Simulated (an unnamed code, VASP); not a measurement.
# One calculation of HfO2, two programs

```
CELL_PARAMETERS angstrom
-1.99592 1.99592 5.27552
1.99592 -1.99592 5.27552
1.99592 1.99592 -5.27552
ATOMIC_POSITIONS crystal
Hf 0.00000 0.00000 0.00000
Hf 0.75000 0.25000 0.50000
O 0.79801 0.79801 0.00000
O 0.20199 0.20199 0.00000
O 0.95199 0.45199 0.50000
O 0.54801 0.04801 0.50000
```

Alike in both runs: functional r2SCAN; k mesh 8 × 8 × 8; occupations gaussian, width 0.02 eV; no spin polarisation.

The unnamed code relaxed the structure, and its values are those at the end. VASP's run is a single point on that final structure, the one shown.

|  | VASP | unnamed code |
| --- | --- | --- |
| version | VASP 6.6.1 | unnamed code |
| potentials or method | VASP PAW PBE potentials, release 64 (Hf_pv, O), cutoff 520 eV | scalar-relativistic, plane waves, PAW |
| valence electrons in the cell | 44 | 76 |

```csv
,VASP,unnamed code,unnamed code less VASP
gap on the k mesh at the Fermi level (eV),5.04,5.03,-0.008
least direct gap on the mesh (eV),5.28,5.28,-0.001
pressure (GPa),-2.8,0.0,+2.77
rms of the force components (eV/Å),0.020,0.005,-0.0152
```

VASP's potentials were made for PBE, not for r2SCAN. VASP's potentials hold 44 valence electrons a cell and the unnamed code's 76, so a difference there can come from the potentials and not from the codes.

Spin-orbit coupling is off throughout.

Cost of the runs:

|  | unnamed code | VASP |
| --- | --- | --- |
| wall time | 65 s | not given |
| run on | 1 thread | 1 core |
| processor | Intel Xeon 6975P-C (Granite Rapids) | Intel Xeon 6975P-C (Granite Rapids) |
| launch command | `dft run input.yaml --threads 1 --pin off --max-ram 2560MiB --backend cpu --events-out ev --progress --plain --runs-dir out` | `mpirun -np 1 vasp_std > vasp.out` |

Each time is that of a single run on a shared host, so it is rough. The unnamed code's time covers its whole relaxation, of 5 steps. The unnamed code was a development build.
